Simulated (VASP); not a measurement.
# CS2 (Cmce) in VASP: a series of runs

The runs below take CS2 through relaxation of cell and atoms, single point, with PBEsol, PBEsol+D3(BJ), PBE.

Program: VASP 6.6.1. These are calculated values, not measurements. Logs are shortened: lines on timing, memory, paths and dates and some standing lists are left out, and cuts for length are marked.

**1. The cell of the first run**

It takes space group Cmce (No. 64, orthorhombic). Conventional cell: a = 7.292 Å, b = 5.989 Å, c = 9.851 Å, α = 90.00°, β = 90.00°, γ = 90.00°. Within 2.1 Å of S (site symmetry m) lie 1 C at 1.56 Å. Within 2.1 Å of C (site symmetry 2/m) lie 2 S at 1.56 Å.

**2. Relaxation of cell and atoms, PBEsol**

Contents of INCAR:

```
SYSTEM = CS2
ALGO = Normal ; EDIFF = 1E-6
EDIFFG = -0.01 ; ENCUT = 600
GGA = PS ; IBRION = 2
ISIF = 3 ; ISMEAR = -1
LASPH = .TRUE. ; LCHARG = .FALSE.
LREAL = .FALSE. ; LWAVE = .FALSE.
NELM = 100 ; NSW = 60
PREC = Accurate ; SIGMA = 0.05
```

Contents of KPOINTS:

```
k-points
0
G
  6 6 3
  0 0 0
```

Contents of POSCAR:

```
CS2
1.0
    3.6457880000     -2.9943140000      0.0000000000
    3.6457880000      2.9943140000      0.0000000000
    0.0000000000      0.0000000000      9.8512570000
S C
4 2
Direct
    0.1815210000      0.8184790000      0.8868670000
    0.3184790000      0.6815210000      0.3868670000
    0.6815210000      0.3184790000      0.6131330000
    0.8184790000      0.1815210000      0.1131330000
    0.5000000000      0.5000000000      0.5000000000
    0.0000000000      0.0000000000      0.0000000000
```

Potentials or basis: VASP PAW PBE potentials, release 64 (S, C).

Command:

```bash
cat potpaw_PBE.64/S/POTCAR potpaw_PBE.64/C/POTCAR > POTCAR
mpirun -np 1 vasp_std > vasp.out
```

OUTCAR:

```text
SYSTEM = CS2
   EDIFF = 1E-6
   EDIFFG = -0.01
   ENCUT = 600
   GGA = PS
   IBRION = 2
   ISIF = 3
   ISMEAR = -1
   LASPH = .TRUE.
   LREAL = .FALSE.
   NELM = 100
   NSW = 60
   PREC = Accurate

 ion  position               nearest neighbor table
   1  0.182  0.818  0.887-   6 1.56
   2  0.318  0.682  0.387-   5 1.56
   3  0.682  0.318  0.613-   5 1.56
   4  0.818  0.182  0.113-   6 1.56
   5  0.500  0.500  0.500-   2 1.56   3 1.56
   6  0.000  0.000  0.000-   1 1.56   4 1.56

  LATTYP: Found a base centered orthorhombic cell.
 ALAT       =     5.9886280000
 B/A-ratio  =     1.2175703684
 C/A-ratio  =     1.6449939786

  Lattice vectors:

 A1 = (  -3.6457880000,  -2.9943140000,   0.0000000000)
 A2 = (   3.6457880000,  -2.9943140000,   0.0000000000)
 A3 = (   0.0000000000,   0.0000000000,   9.8512570000)

Analysis of symmetry for initial positions (statically):
=====================================================================
 Subroutine PRICEL returns:
 Original cell was already a primitive cell.

 Routine SETGRP: Setting up the symmetry group for a
 base centered orthorhombic supercell.

 Subroutine GETGRP returns: Found  8 space group operations
 (whereof  4 operations were pure point group operations)
 out of a pool of  8 trial point group operations.

The static configuration has the point symmetry C_2h.
 The point group associated with its full space group is D_2h.

Analysis of symmetry for dynamics (positions and initial velocities):
=====================================================================
 Subroutine PRICEL returns:
 Original cell was already a primitive cell.

 Routine SETGRP: Setting up the symmetry group for a
 base centered orthorhombic supercell.

 Subroutine GETGRP returns: Found  8 space group operations
 (whereof  4 operations were pure point group operations)
 out of a pool of  8 trial point group operations.

The dynamic configuration has the point symmetry C_2h.
 The point group associated with its full space group is D_2h.

 Subroutine INISYM returns: Found  8 space group operations
 (whereof  4 operations are pure point group operations),
 and found     1 'primitive' translations

----------------------------------------------------------------------------------------

                                     Primitive cell

  volume of cell :     215.0851

  direct lattice vectors                    reciprocal lattice vectors
     3.645788000 -2.994314000  0.000000000     0.137144562 -0.166983155  0.000000000
     3.645788000  2.994314000  0.000000000     0.137144562  0.166983155  0.000000000
     0.000000000  0.000000000  9.851257000     0.000000000  0.000000000  0.101509889

  length of vectors
     4.717805260  4.717805260  9.851257000     0.216083329  0.216083329  0.101509889

  position of ions in fractional coordinates (direct lattice)
     0.181521000  0.818479000  0.886867000
     0.318479000  0.681521000  0.386867000
     0.681521000  0.318479000  0.613133000
     0.818479000  0.181521000  0.113133000
     0.500000000  0.500000000  0.500000000
     0.000000000  0.000000000  0.000000000

  ion indices of the primitive-cell ions
   primitive index   ion index
                 1           1
                 2           2
                 3           3
                 4           4
                 5           5
                 6           6

----------------------------------------------------------------------------------------

 KPOINTS: k-points

Automatic generation of k-mesh.
 Grid dimensions read from file:
 generate k-points for:    6    6    3

 Generating k-lattice:

  Cartesian coordinates                     Fractional coordinates (reciprocal lattice)
     0.022857427 -0.027830526  0.000000000     0.166666667  0.000000000  0.000000000
     0.022857427  0.027830526  0.000000000     0.000000000  0.166666667  0.000000000
     0.000000000  0.000000000  0.033836630     0.000000000  0.000000000  0.333333333

  Length of vectors
     0.036013888  0.036013888  0.033836630

  Shift w.r.t. Gamma in fractional coordinates (k-lattice)
     0.000000000  0.000000000  0.000000000

 Subroutine IBZKPT returns following result:
 ===========================================

 Found     26 irreducible k-points:

 Following reciprocal coordinates:
            Coordinates               Weight
  0.000000  0.000000  0.000000      1.000000
  0.166667  0.000000  0.000000      4.000000
  0.333333  0.000000  0.000000      4.000000
  0.500000  0.000000  0.000000      2.000000
  0.166667  0.166667  0.000000      2.000000
  0.333333  0.166667  0.000000      4.000000
[... 16 lines left out ...]
  0.333333  0.333333  0.333333      4.000000
  0.500000  0.333333  0.333333      8.000000
 [... further k-points ...]
   k-points           NKPTS =     26   k-points in BZ     NKDIM =     26   number of bands    NBANDS=     20
   number of dos      NEDOS =    301   number of ions     NIONS =      6
   total plane-waves  NPLWV = 128000
   dimension x,y,z NGX =    40 NGY =   40 NGZ =   80
   dimension x,y,z NGXF=    80 NGYF=   80 NGZF=  160
   ions per type =               4   2
   NGX,Y,Z   is equivalent  to a cutoff of  14.10, 14.10, 13.50 a.u.
   NGXF,Y,Z  is equivalent  to a cutoff of  28.19, 28.19, 27.00 a.u.
 SYSTEM =  CS2
   PREC   = accura    normal or accurate (medium, high low for compatibility)
   ISTART =      0    job   : 0-new  1-cont  2-samecut
   ICHARG =      2    charge: 1-file 2-atom 10-const
   ISPIN  =      1    spin polarized calculation?
   LNONCOLLINEAR =      F non collinear calculations
   LSORBIT =      F    spin-orbit coupling
   LASPH  =      T    aspherical Exc in radial PAW
   ENCUT  =  600.0 eV  44.10 Ry    6.64 a.u.   9.42  9.42 19.68*2*pi/ulx,y,z
   NELM   =    100;   NELMIN=  2; NELMDL= -5     # of ELM steps
   EDIFF  = 0.1E-05   stopping-criterion for ELM
   LREAL  =      F    real-space projection
   EDIFFG = -.1E-01   stopping-criterion for IOM
   NSW    =     60    number of steps for IOM
   IBRION =      2    ionic relax: 0-MD 1-quasi-New 2-CG
   NFREE  =      1    steps in history (QN), initial steepest desc. (CG)
   ISIF   =      3    stress and relaxation
   ISYM   =      2    0-nonsym 1-usesym 2-fastsym
   POTIM  = 0.5000    time-step for ionic-motion
   TEBEG  =    0.0;   TEEND  =   0.0 temperature during run
   PSTRESS=    0.0 pullay stress
   NELECT =      32.0000    total number of electrons
   NUPDOWN=      -1.0000    fix difference up-down
   EMIN   =  10.00;   EMAX   =-10.00  energy-range for DOS
   EFERMI =   0.00;   METHOD = LEGACY
   ISMEAR =    -1;   SIGMA  =   0.05  broadening in eV -4-tet -1-fermi 0-gaus
   EFERMI_NEDOS =   21; number of points for ismear=-14 and -15
   IALGO  =     38    algorithm
   IMIX   =      4    mixing-type and parameters
     AMIX     =   0.40;   BMIX     =  1.00
     AMIX_MAG =   1.60;   BMIX_MAG =  1.00
  volume/ion in A,a.u.               =      35.85       241.91
  Fermi-wavevector in a.u.,A,eV,Ry     =   0.867470  1.639281 10.238452  0.752505
  Thomas-Fermi vector in A             =   1.986009
   LORBIT       =      0    0 simple, 1 ext, 2 COOP (PROOUT), +10 PAW based schemes
   GGA     = PS    functional components
   LHFCALC =     F    Hartree Fock is set to
   AEXX    =    0.0000 exact exchange contribution
   IVDW    =     0    specifies the selected vdW correction
   LEPSILON=     F    determine dielectric tensor
   LRPA    =     F    only Hartree local field effects (RPA)
 conjugate gradient relaxation of ions
 non-spin polarized calculation
  energy-cutoff  :      600.00
  volume of cell :      215.09
 maximum number of plane-waves:      7210
 NGX is ok and might be reduce to    40

--------------------------------------- Ionic step        1  -------------------------------------------

 number of electron      31.9999998 magnetization

 Free energy of the ion-electron system (eV)
  ---------------------------------------------------
  ext. energy  EPLUGINS =         0.00000000
  ---------------------------------------------------
  free energy    TOTEN  =       -34.59816750 eV

  energy without entropy =      -34.59816750  energy(sigma->0) =      -34.59816750

------------------------ aborting loop because EDIFF is reached ----------------------------------------

  FORCE on cell =-STRESS in cart. coord.  units (eV):
  Direction    XX          YY          ZZ          XY          YZ          ZX
  --------------------------------------------------------------------------------------
  -------------------------------------------------------------------------------------
  Total       -0.2741819     -0.7221721     -0.7391284      0.0000000     -0.0000000      0.0000000
  in kB       -2.0423916     -5.3794874     -5.5057954      0.0000000     -0.0000000      0.0000000
  external PRESSURE =      -4.3092248 kB  Pullay stress =       0.0000000 kB
[... 101 lines left out ...]
  FREE ENERGIE OF THE ION-ELECTRON SYSTEM (eV)
  ---------------------------------------------------
  free  energy   TOTEN  =       -34.5997959058 eV

  energy  without entropy=      -34.5997959058  energy(sigma->0) =      -34.59979591

 E-fermi :  -0.4920     XC(G=0):  -6.7489

 val. band max:       -1.6085525294   @ k =   0.5000   0.5000   0.0000
 cond. band min:       1.7167830732   @ k =  -0.3333   0.3333   0.0000
 fundamental gap:      3.3253356026
 Fermi energy:        -0.4919821357

 k-point     1 :       0.0000    0.0000    0.0000
  band No.  band energies     occupation
      1     -16.5813      2.00000
      2     -16.5221      2.00000
      3     -14.3875      2.00000
      4     -14.2848      2.00000
      5      -7.9716      2.00000
      6      -7.6299      2.00000
[... 541 lines left out ...]
     19       2.2393      0.00000
     20       2.3800      0.00000

 [... further k-points ...]

[... ionic steps 4 to 22 ...]

--------------------------------------- Ionic step       23  -------------------------------------------

 number of electron      31.9999999 magnetization

------------------------ aborting loop because EDIFF is reached ----------------------------------------
[... 75 lines left out ...]
--------------------------------------- Ionic step       25  -------------------------------------------

 number of electron      31.9999999 magnetization

 Free energy of the ion-electron system (eV)
  ---------------------------------------------------
  ext. energy  EPLUGINS =         0.00000000
  ---------------------------------------------------
  free energy    TOTEN  =       -34.66407187 eV

  energy without entropy =      -34.66407187  energy(sigma->0) =      -34.66407187

 E-fermi :   0.6256     XC(G=0):  -7.6392

 val. band max:       -0.4259177442   @ k =   0.5000   0.5000   0.0000
 cond. band min:       2.4939058597   @ k =   0.0000   0.0000   0.0000
 fundamental gap:      2.9198236039
 Fermi energy:         0.6256168342

 k-point     1 :       0.0000    0.0000    0.0000
  band No.  band energies     occupation
      1     -15.6347      2.00000
      2     -15.5136      2.00000
      3     -13.4102      2.00000
      4     -13.1989      2.00000
      5      -7.0820      2.00000
      6      -6.4840      2.00000
[... 541 lines left out ...]
     19       3.3676      0.00000
     20       3.6111      0.00000

 [... further k-points ...]

------------------------ aborting loop because EDIFF is reached ----------------------------------------

  FORCE on cell =-STRESS in cart. coord.  units (eV):
  Direction    XX          YY          ZZ          XY          YZ          ZX
  --------------------------------------------------------------------------------------
  -------------------------------------------------------------------------------------
  Total        0.0301061     -0.0027086      0.0184904      0.0000000      0.0000000      0.0000000
  in kB        0.3026153     -0.0272263      0.1858580      0.0000000      0.0000000      0.0000000
  external PRESSURE =       0.1537490 kB  Pullay stress =       0.0000000 kB
[... 21 lines left out ...]
  FREE ENERGIE OF THE ION-ELECTRON SYSTEM (eV)
  ---------------------------------------------------
  free  energy   TOTEN  =       -34.6640718698 eV

  energy  without entropy=      -34.6640718697  energy(sigma->0) =      -34.66407187

 reached required accuracy - stopping structural energy minimisation
```

Wall time 17 min (1 thread of Intel Xeon Platinum 8488C (Sapphire Rapids), shared host); peak memory 0.43 GiB.

What came out:

| Property | Result |
| --- | --- |
| Free energy | -34.6641 eV |
| Relaxed volume | 26.57 Å³/atom |
| Relaxed cell | a = 4.196 Å, b = 4.196 Å, c = 9.137 Å, α = 90.00°, β = 90.00°, γ = 82.33° |
| Space group after relaxing (to 0.1 Å) | Cmce (No. 64) |
| Energy gained by relaxing | 11.0 meV/atom |
| Ionic steps | 25 |
| Pressure after relaxing | 0.0 GPa |
| Largest force after relaxing | 0.005 eV/Å |
| Band gap on the k mesh | 2.92 eV (least direct gap 2.94 eV) |

Forces in eV/Å, atoms in the order of the input:
```
S    0.000  0.004 -0.003
S    0.000 -0.004 -0.003
S    0.000  0.004  0.003
S    0.000 -0.004  0.003
C    0.000  0.000  0.000
C    0.000  0.000  0.000
```

Step by step:
| step | energy change (eV) | largest force (eV/Å) | pressure (GPa) | volume (Å³) |
| --- | --- | --- | --- | --- |
| 1 | 0.0000 | 0.1398 | -0.43 | 215.09 |
| 2 | 0.0135 | 0.7075 | 0.88 | 212.10 |
| 3 | -0.0016 | 0.0637 | -0.12 | 214.34 |
| 4 | -0.0030 | 0.0657 | -0.12 | 213.33 |
| 5 | -0.0071 | 0.0719 | -0.11 | 210.34 |
| 6 | -0.0154 | 0.0875 | -0.09 | 204.43 |
| 7 | -0.0317 | 0.1369 | 0.00 | 192.93 |
| 8 | -0.0567 | 0.3106 | 0.45 | 171.19 |
| 9 | 0.0504 | 0.9472 | 3.58 | 132.54 |
| 10 | -0.0483 | 0.6579 | 1.22 | 165.77 |
| 11 | -0.0464 | 0.7264 | 1.52 | 159.21 |
| 12 | -0.0466 | 0.7227 | 1.51 | 159.13 |
| 13 | -0.0470 | 0.7131 | 1.50 | 158.89 |
| 14 | -0.0478 | 0.6945 | 1.48 | 158.41 |
| 15 | -0.0493 | 0.6592 | 1.43 | 157.46 |
| 16 | -0.0516 | 0.5896 | 1.35 | 155.56 |
| 17 | -0.0532 | 0.4546 | 1.19 | 151.81 |
| 18 | -0.0545 | 0.4288 | 1.12 | 152.20 |
| 19 | -0.0580 | 0.3535 | 0.92 | 153.41 |
| 20 | -0.0631 | 0.2055 | 0.53 | 155.84 |
| 21 | -0.0657 | 0.0794 | -0.17 | 160.76 |
| 22 | -0.0659 | 0.0191 | -0.03 | 159.71 |
| 23 | -0.0659 | 0.0104 | -0.02 | 159.55 |
| 24 | -0.0652 | 0.1003 | 0.26 | 157.69 |
| 25 | -0.0659 | 0.0053 | 0.02 | 159.40 |

Final structure:
```
CELL_PARAMETERS angstrom
3.15848 -2.76166 0.00000
3.15848 2.76166 0.00000
0.00000 0.00000 9.13686
ATOMIC_POSITIONS crystal
S 0.19576 0.80424 0.87780
S 0.30424 0.69576 0.37780
S 0.69576 0.30424 0.62220
S 0.80424 0.19576 0.12220
C 0.50000 0.50000 0.50000
C 0.00000 0.00000 0.00000
```

Caveat: the volume moved by over 15 % at a fixed basis, so the end points are rough; this functional lacks dispersion, which holds the molecules together, so the pressure and a relaxed volume are unreliable; the PAW data sets were made with another functional, which shifts forces and pressure a little.

(Part 1 of 2 ends here.)
